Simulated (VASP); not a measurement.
# Sn (P6_3/mmc) in VASP: single point with PBEsol

Aim: the single point of Sn with PBEsol.

All numbers are computed with VASP 6.6.1; they aren't measurements. Logs are shortened: lines on timing, memory, paths and dates and some standing lists are left out, and cuts for length are marked.

### 1 The cell of the first run

Symmetry: P6_3/mmc, No. 194, hexagonal system. The conventional cell has a = 3.329 Å, b = 3.329 Å, c = 5.472 Å, α = 90.00°, β = 90.00°, γ = 120.00°. Within 4.4 Å of Sn (site symmetry -6m2) lie 12 Sn at 3.33 to 3.34 Å.

This isn't the form of Sn at room conditions, which is tetragonal (white tin).

### 2 Single point, PBEsol

File INCAR:

```
  PREC = Accurate
  ENCUT = 520
  EDIFF = 1E-6
  ISMEAR = 0
  SIGMA = 0.1
  LREAL = F
  LASPH = T
  NELM = 100
  ALGO = Fast
  ISIF = 2
  LWAVE = F
  LCHARG = F
  GGA = PS
  NBANDS = 21
```

File KPOINTS:

```
regular mesh
0
Gamma
  12 12 8
```

File POSCAR:

```
Sn
1.0
    3.3290714454      0.0000000000      0.0000000000
   -1.6645357227      2.8830604427      0.0000000000
    0.0000000000      0.0000000000      5.4716023781
Sn
2
Direct
    0.3333333333      0.6666666667      0.2500000000
    0.6666666667      0.3333333333      0.7500000000
```

Potentials or basis: VASP PAW PBE potentials, release 64 (Sn_d).

On the command line:

```sh
cat potpaw_PBE.64/Sn_d/POTCAR > POTCAR
mpirun -np 1 vasp_std > vasp.out
```

OUTCAR:

```text
PREC = Accurate
   ENCUT = 520
   EDIFF = 1E-6
   ISMEAR = 0
   LREAL = F
   LASPH = T
   NELM = 100
   ISIF = 2
   GGA = PS

 ion  position               nearest neighbor table
   1  0.333  0.667  0.250-   2 3.34   2 3.34   2 3.34   2 3.34   2 3.34   2 3.34
   2  0.667  0.333  0.750-   1 3.34   1 3.34   1 3.34   1 3.34   1 3.34   1 3.34

  LATTYP: Found a hexagonal cell.
 ALAT       =     3.3290714454
 C/A-ratio  =     1.6435821423

  Lattice vectors:

 A1 = (   3.3290714454,   0.0000000000,   0.0000000000)
 A2 = (  -1.6645357227,   2.8830604427,   0.0000000000)
 A3 = (   0.0000000000,   0.0000000000,   5.4716023781)

Analysis of symmetry for initial positions (statically):
=====================================================================
 Subroutine PRICEL returns:
 Original cell was already a primitive cell.

 Routine SETGRP: Setting up the symmetry group for a
 hexagonal supercell.

 Subroutine GETGRP returns: Found 24 space group operations
 (whereof 12 operations were pure point group operations)
 out of a pool of 24 trial point group operations.

The static configuration has the point symmetry D_3d.
 The point group associated with its full space group is D_6h.

Analysis of symmetry for dynamics (positions and initial velocities):
=====================================================================
 Subroutine PRICEL returns:
 Original cell was already a primitive cell.

 Routine SETGRP: Setting up the symmetry group for a
 hexagonal supercell.

 Subroutine GETGRP returns: Found 24 space group operations
 (whereof 12 operations were pure point group operations)
 out of a pool of 24 trial point group operations.

The dynamic configuration has the point symmetry D_3d.
 The point group associated with its full space group is D_6h.

 Subroutine INISYM returns: Found 24 space group operations
 (whereof 12 operations are pure point group operations),
 and found     1 'primitive' translations

----------------------------------------------------------------------------------------

                                     Primitive cell

  volume of cell :      52.5160

  direct lattice vectors                    reciprocal lattice vectors
     3.329071445  0.000000000  0.000000000     0.300384061  0.173426818  0.000000000
[... 80 lines left out ...]
   ISPIN  =      1    spin polarized calculation?
   LNONCOLLINEAR =      F non collinear calculations
   LSORBIT =      F    spin-orbit coupling
   LASPH  =      T    aspherical Exc in radial PAW
   ENCUT  =  520.0 eV  38.22 Ry    6.18 a.u.   6.19  6.19 10.17*2*pi/ulx,y,z
   NELM   =    100;   NELMIN=  2; NELMDL= -5     # of ELM steps
   EDIFF  = 0.1E-05   stopping-criterion for ELM
   LREAL  =      F    real-space projection
   EDIFFG = 0.1E-04   stopping-criterion for IOM
   NSW    =      0    number of steps for IOM
   IBRION =     -1    ionic relax: 0-MD 1-quasi-New 2-CG
   NFREE  =      0    steps in history (QN), initial steepest desc. (CG)
   ISIF   =      2    stress and relaxation
   ISYM   =      2    0-nonsym 1-usesym 2-fastsym
   POTIM  = 0.5000    time-step for ionic-motion
   TEBEG  =    0.0;   TEEND  =   0.0 temperature during run
   PSTRESS=    0.0 pullay stress
   NELECT =      28.0000    total number of electrons
   NUPDOWN=      -1.0000    fix difference up-down
   EMIN   =  10.00;   EMAX   =-10.00  energy-range for DOS
   EFERMI =   0.00;   METHOD = LEGACY
   ISMEAR =     0;   SIGMA  =   0.10  broadening in eV -4-tet -1-fermi 0-gaus
   EFERMI_NEDOS =   21; number of points for ismear=-14 and -15
   IALGO  =     68    algorithm
   IMIX   =      4    mixing-type and parameters
     AMIX     =   0.40;   BMIX     =  1.00
     AMIX_MAG =   1.60;   BMIX_MAG =  1.00
  volume/ion in A,a.u.               =      26.26       177.20
  Fermi-wavevector in a.u.,A,eV,Ry     =   1.327487  2.508587 23.976493  1.762223
  Thomas-Fermi vector in A             =   2.456796
   LORBIT       =      0    0 simple, 1 ext, 2 COOP (PROOUT), +10 PAW based schemes
   GGA     = PS    functional components
   LHFCALC =     F    Hartree Fock is set to
   AEXX    =    0.0000 exact exchange contribution
   IVDW    =     0    specifies the selected vdW correction
   LEPSILON=     F    determine dielectric tensor
   LRPA    =     F    only Hartree local field effects (RPA)
 non-spin polarized calculation
 RMM-DIIS sequential band-by-band and
 Gauss-broadening in eV      SIGMA  =   0.10
  energy-cutoff  :      520.00
  volume of cell :       52.52
 maximum number of plane-waves:      1448
 NGX is ok and might be reduce to    28
   NGX = 13   NGY = 13   NGZ = 21

 number of electron      27.9999989 magnetization

 Free energy of the ion-electron system (eV)
  ---------------------------------------------------
  ext. energy  EPLUGINS =         0.00000000
  ---------------------------------------------------
  free energy    TOTEN  =        -8.47836376 eV

  energy without entropy =       -8.47341818  energy(sigma->0) =       -8.47589097

 E-fermi :   8.2509     XC(G=0): -10.6673

 val. band max:        8.2307541146   @ k =   0.1667   0.1667   0.1250
 cond. band min:       8.2616001967   @ k =   0.2500   0.2500   0.2500
 fundamental gap:      0.0308460821
 Fermi energy:         8.2508501682

 k-point     1 :       0.0000    0.0000    0.0000
  band No.  band energies     occupation
      1     -13.0742      2.00000
      2     -13.0741      2.00000
      3     -13.0667      2.00000
      4     -13.0667      2.00000
      5     -13.0547      2.00000
      6     -13.0547      2.00000
[... 565 lines left out ...]
     20      17.1690      0.00000
     21      18.6908      0.00000

 [... further k-points ...]

------------------------ aborting loop because EDIFF is reached ----------------------------------------

  FORCE on cell =-STRESS in cart. coord.  units (eV):
  Direction    XX          YY          ZZ          XY          YZ          ZX
  --------------------------------------------------------------------------------------
  -------------------------------------------------------------------------------------
  Total       -0.0304453     -0.0304453     -0.0137533      0.0000000     -0.0000000     -0.0000000
  in kB       -0.9288369     -0.9288369     -0.4195911      0.0000000     -0.0000000     -0.0000000
  external PRESSURE =      -0.7590883 kB  Pullay stress =       0.0000000 kB

 VOLUME and BASIS-vectors are now :
 -----------------------------------------------------------------------------
  energy-cutoff  :      520.00
  volume of cell :       52.52
      direct lattice vectors                 reciprocal lattice vectors
     3.329071445  0.000000000  0.000000000     0.300384061  0.173426818  0.000000000
    -1.664535723  2.883060443  0.000000000     0.000000000  0.346853637  0.000000000
     0.000000000  0.000000000  5.471602378     0.000000000  0.000000000  0.182761818

 POSITION                                       TOTAL-FORCE (eV/Angst)
 -----------------------------------------------------------------------------------
     -0.00000      1.92204      1.36790         0.000000     -0.000000      0.000000
      1.66454      0.96102      4.10370        -0.000000      0.000000      0.000000
 -----------------------------------------------------------------------------------
    total drift:                               -0.000000      0.000000      0.000000

  FREE ENERGIE OF THE ION-ELECTRON SYSTEM (eV)
  ---------------------------------------------------
  free  energy   TOTEN  =        -8.4783637599 eV

  energy  without entropy=       -8.4734181771  energy(sigma->0) =       -8.47589097
```

OSZICAR:

```text
N       E                     dE             d eps       ncg     rms          rms(c)
DAV:   1     0.220731427097E+03    0.22073E+03   -0.14802E+04  4041   0.213E+03
DAV:   2     0.140839706765E+02   -0.20665E+03   -0.20220E+03  4030   0.450E+02
DAV:   3    -0.785034245348E+01   -0.21934E+02   -0.21697E+02  4654   0.133E+02
DAV:   4    -0.849919722371E+01   -0.64885E+00   -0.64857E+00  4566   0.252E+01
DAV:   5    -0.852240170100E+01   -0.23204E-01   -0.23204E-01  5444   0.468E+00    0.201E+00
RMM:   6    -0.848887110214E+01    0.33531E-01   -0.42183E-02  4763   0.234E+00    0.112E+00
RMM:   7    -0.847868052694E+01    0.10191E-01   -0.28926E-02  4705   0.176E+00    0.142E-01
RMM:   8    -0.847826637304E+01    0.41415E-03   -0.33231E-03  5468   0.702E-01    0.448E-02
RMM:   9    -0.847835665436E+01   -0.90281E-04   -0.93280E-04  5932   0.260E-01    0.469E-02
RMM:  10    -0.847842574561E+01   -0.69091E-04   -0.37972E-04  4981   0.253E-01    0.834E-02
RMM:  11    -0.847835846096E+01    0.67285E-04   -0.18271E-04  5037   0.163E-01    0.162E-02
RMM:  12    -0.847836347510E+01   -0.50141E-05   -0.58102E-05  6250   0.569E-02    0.449E-03
RMM:  13    -0.847836375990E+01   -0.28480E-06   -0.43254E-06  3985   0.178E-02
   1 F= -.84783638E+01 E0= -.84758910E+01  d E =-.494558E-02
```

It took 1.8 min on 1 thread of Intel Xeon 8259CL, shared host; peak memory 0.23 GiB.

Results:

* Free energy: -8.4784 eV
* Pressure: -0.1 GPa
* Band gap on the k mesh: zero (bands 14 and 15 overlap by 8.66 eV)

Levels at points of the mesh, in eV from the Fermi level:
| k point | band 10 | band 11 | band 12 | band 13 | band 14 | band 15 | band 16 | band 17 | band 18 | band 19 |
| --- | --- | --- | --- | --- | --- | --- | --- | --- | --- | --- |
| (0.00, 0.00, 0.00) | -21.16 | -11.26 | -6.79 | -4.69 | 6.13 | 6.13 | 7.93 | 7.93 | 8.13 | 9.79 |
| (0.50, 0.00, 0.00) | -21.15 | -7.05 | -5.93 | -2.25 | -1.43 | -0.71 | 1.35 | 2.30 | 5.91 | 6.12 |
| (0.00, 0.00, 0.50) | -21.20 | -9.94 | -9.94 | 1.07 | 1.07 | 7.06 | 7.06 | 7.06 | 7.06 | 10.23 |
| (0.50, 0.00, 0.50) | -21.15 | -5.94 | -5.94 | -4.09 | -4.09 | 3.69 | 3.69 | 4.03 | 4.03 | 7.16 |

Caveat: the PAW data sets were made with another functional, which shifts forces and pressure a little; spin-orbit coupling is left out, which moves the levels of the heavy elements.

The gap in the log of VASP goes by the Fermi energy; the results here count the filled bands.